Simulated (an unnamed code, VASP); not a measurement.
# HgPt3: VASP beside the unnamed code

```
CELL_PARAMETERS angstrom
3.97269 0.00000 0.00000
0.00000 3.57542 0.00000
0.00000 0.00000 3.97269
ATOMIC_POSITIONS crystal
Hg 0.00000 0.00000 0.00000
Pt 0.00000 0.50000 0.50000
Pt 0.50000 0.50000 0.00000
Pt 0.50000 0.00000 0.50000
```

Change from the starting cell: strain -0.1000 x Voigt [0, 1, 0, 0, 0, 0], atoms carried along.

Alike in both runs: task single point; functional LDA; k mesh 12 × 12 × 12; occupations gaussian, width 0.15 eV; no spin polarisation.

|  | VASP | unnamed code |
| --- | --- | --- |
| version | VASP 6.6.1 | unnamed code |
| potentials or method | VASP PAW LDA potentials, release 64 (Hg_sv_GW, Pt_sv_GW) | scalar-relativistic, plane waves, PAW |
| plane-wave cutoff (eV) | 570 | 420 |
| valence electrons in the cell | 74 | 74 |

```tsv
	VASP	unnamed code	unnamed code less VASP
gap on the k mesh at the Fermi level (eV)	none	none	-
pressure (GPa)	35.4	35.4	+0.01
traceless stress, the component that is largest in VASP (GPa)	3.19	3.26	+0.065
```

LDA's correlation is that of Perdew and Zunger in VASP and of Perdew and Wang (1992) in the unnamed code. A gap of «none» marks a metal or a gap that the smearing closes. Both programs put the cell under a high pressure, so it lies far from rest at this level.

Spin-orbit coupling is off throughout.
